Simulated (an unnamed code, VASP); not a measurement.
MgF2 in VASP and in the unnamed code

```
CELL_PARAMETERS angstrom
4.61520 0.00000 0.00000
0.00000 4.61520 0.00000
0.00000 0.00000 3.04778
ATOMIC_POSITIONS crystal
Mg 0.50000 0.50000 0.50000
Mg 0.00000 0.00000 0.00000
F 0.69708 0.69708 0.00000
F 0.80292 0.19708 0.50000
F 0.30292 0.30292 0.00000
F 0.19708 0.80292 0.50000
```

Alike in both runs: task electric field gradients; functional r2SCAN; k mesh 7 × 7 × 11; occupations fermi-dirac, width 0.01 eV; no spin polarisation.

|  | VASP | unnamed code |
| --- | --- | --- |
| version | VASP 6.6.1 | unnamed code |
| potentials or method | VASP PAW PBE potentials, release 64 (Mg, F) | plane-wave PAW, scalar-relativistic |
| plane-wave cutoff (eV) | 580 | 500 |
| valence electrons in the cell | 32 | 48 |

|  | VASP | unnamed code | unnamed code less VASP |
| --- | --- | --- | --- |
| gap on the k mesh at the Fermi level (eV) | 8.04 | 8.08 | +0.041 |
| pressure (GPa) | -1.1 | 0.2 | +1.31 |
| traceless stress, the component that is largest in VASP (GPa) | -0.25 | -0.16 | +0.091 |
| rms of the force components (eV/Å) | 0.005 | 0.001 | -0.0035 |
| size of Vzz on the site where it differs most (V/Å²) | 46.0 | 47.0 | +1.04 |

VASP's potentials were made for PBE, not for r2SCAN. Atom by atom the forces differ by 0.004 eV/Å (rms over components). With one functional, cell and mesh, what is left measures potentials, basis and numerics. VASP's potentials hold 32 valence electrons a cell and the unnamed code's 48, so a difference there can come from the potentials and not from the codes.

Run times:

|  | VASP | unnamed code |
| --- | --- | --- |
| wall time | not given | 19 s |
| run on | 1 core | 1 thread |
| processor | Intel Xeon 6975P-C (Granite Rapids) | Arm Neoverse V1 |
| launch command | `mpirun -np 1 vasp_std > vasp.out` | `dft run input.yaml --threads 1 --pin off --max-ram 3072MiB --backend cpu --events-out ev --progress --plain --runs-dir out` |

Each run was timed once on a host shared with other jobs, which can slow it. A time includes anything else that the run computed. The unnamed code was a development build.
